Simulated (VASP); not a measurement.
Wanted: the native input for a VASP 6.6.1 run.

```
Task                   : single point
Functional             : LDA
Potentials or basis    : VASP PAW LDA potentials, release 64 (Al)
Cutoff                 : 500 eV
k mesh                 : 18 × 18 × 18
Occupations            : gaussian, width 0.1 eV
Spin                   : no spin polarisation
Dipole correction      : no
Further INCAR settings : ALGO = Normal; EDIFF = 1e-06; NBANDS = 8
```

The structure of Al lies in POSCAR:

```
Al
1.0
    0.0000000000      1.9917993763      1.9917993763
    1.9917993763      0.0000000000      1.9917993763
    1.9917993763      1.9917993763      0.0000000000
Al
1
Direct
    0.0000000000      0.0000000000      0.0000000000
```

One way to write it, as run:

INCAR

```
PREC = Accurate ; ENCUT = 500
EDIFF = 1E-6 ; ISMEAR = 0
SIGMA = 0.1 ; LREAL = False
LASPH = True ; NELM = 120
ALGO = Normal ; ISIF = 2
LWAVE = False ; LCHARG = False
GGA = CA ; NBANDS = 8
GGA_COMPAT = False
```

KPOINTS

```
regular mesh
0
Gamma
  18 18 18
```

Potentials or basis: VASP PAW LDA potentials, release 64 (Al).

Run with:

```sh
$ cat potpaw_LDA.64/Al/POTCAR > POTCAR
$ mpirun -np 1 vasp_std > vasp.out
```

Results of the run:

| Quantity | Value |
| --- | --- |
| Pressure | 0.1 GPa |
| Band gap on the k mesh | zero (an odd number of electrons rules out a gap without spin polarisation) |

Run time: 12 s on 1 thread of AMD EPYC 7R13 (shared host), peak memory 0.13 GiB.
